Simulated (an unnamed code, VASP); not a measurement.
Yb2F: VASP beside the unnamed code

```
Yb F
1.0
     0.00000    3.25849    0.00000
     3.25849    0.00000    0.00000
     1.62925    1.62925   -6.37315
Yb F
2 1
Direct
  0.35875 0.35875 0.28251
  0.64125 0.64125 0.71749
  0.00000 0.00000 0.00000
```

Alike in both runs: functional r2SCAN; k mesh 5 × 5 × 5; no spin polarisation.

The unnamed code relaxed the structure, and its values are those at the end. VASP's run is a single point on that final structure, the one shown.

|  | VASP | unnamed code |
| --- | --- | --- |
| version | VASP 6.6.1 | unnamed code |
| potentials or method | VASP PAW PBE potentials, release 64 (Yb, F), cutoff 800 eV | PAW plane waves |
| occupations | fermi-dirac, width 0.1 eV | fermi-dirac |
| valence electrons in the cell | 55 | 55 |

The unnamed code gave:

| Item | Value |
| --- | --- |
| gap on the k mesh at the Fermi level (eV) | none |
| pressure (GPa) | 0.0 |
| rms of the force components (eV/Å) | 0.000 |

Question: What did VASP give for the same quantities?

Answer: gap on the k mesh at the Fermi level (eV): none; pressure (GPa): -0.3; rms of the force components (eV/Å): 0.020.

VASP's potentials were made for PBE, not for r2SCAN. A gap of «none» marks a metal or a gap that the smearing closes.

The k mesh is coarse, so the values compare programs but aren't converged. Neither program's run includes spin-orbit coupling.

Time and hardware:

|  | VASP | unnamed code |
| --- | --- | --- |
| wall time | not given | 125 s |
| run on | 1 core | 1 thread |
| processor | Intel Xeon 8259CL | Arm Neoverse V1 |
| launch command | `mpirun -np 1 vasp_std > vasp.out` | `dft run input.yaml --threads 1 --pin off --max-ram 2560MiB --backend cpu --events-out ev --progress --plain --runs-dir out` |

Each time is that of a single run on a shared host, so it is rough. The unnamed code's time covers its whole relaxation, of 9 steps. The unnamed code was a development build.
